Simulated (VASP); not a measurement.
Set up this calculation in VASP 6.6.1, as the native input.

* Task: single point
* Functional: PBE
* Potentials or basis: VASP PAW PBE potentials, release 64 (Ga_d, Te, O)
* Cutoff: 520 eV
* k mesh: 8 × 8 × 8
* Occupations: gaussian, width 0.1 eV
* Spin: no spin polarisation
* Dipole correction: no
* Further INCAR settings: ALGO = Normal; EDIFF = 1e-07; NBANDS = 41

The structure of Ga4TeO lies in POSCAR:

```
Ga4TeO
1.0
    2.8165742505     -5.0820555035      0.0000000000
    2.8165742505      5.0820555035      0.0000000000
    0.0000000000      0.0000000000      4.6109058237
Ga Te O
4 1 1
Direct
    0.3237451883      0.6762548117      0.0000000000
    0.6762548117      0.3237451883      0.0000000000
    0.0000000000      0.5000000000      0.5000000000
    0.5000000000      0.0000000000      0.5000000000
    0.0000000000      0.0000000000      0.5000000000
    0.5000000000      0.5000000000      0.0000000000
```

The cell was generated, and may not be a known phase.

The input as run:

INCAR

```
PREC = Accurate
ENCUT = 520
EDIFF = 1E-7
ISMEAR = 0
SIGMA = 0.1
LREAL = False
LASPH = True
NELM = 100
ALGO = Normal
ISIF = 2
LWAVE = False
LCHARG = False
GGA = PE
NBANDS = 41
```

KPOINTS

```
Automatic mesh
0
Gamma
  8 8 8
```

Potentials or basis: VASP PAW PBE potentials, release 64 (Ga_d, Te, O).

Launch:

```sh
$ cat potpaw_PBE.64/Ga_d/POTCAR potpaw_PBE.64/Te/POTCAR potpaw_PBE.64/O/POTCAR > POTCAR
$ mpirun -np 1 vasp_std > vasp.out
```

It gave:

```yaml
Pressure: 0.0 GPa
Largest_force: 0.020 eV/Å
Band_gap_on_the_k_mesh: zero (bands 32 and 33 overlap by 1.60 eV)
```

Caveat: spin-orbit coupling is left out, which moves the levels of the heavy elements.

Run time: 9.9 min on 1 thread of Intel(R) Xeon(R) Platinum 8259CL CPU @ 2.50GHz (Skylake/Cascade Lake), with other jobs on the host, peak memory 0.61 GiB.
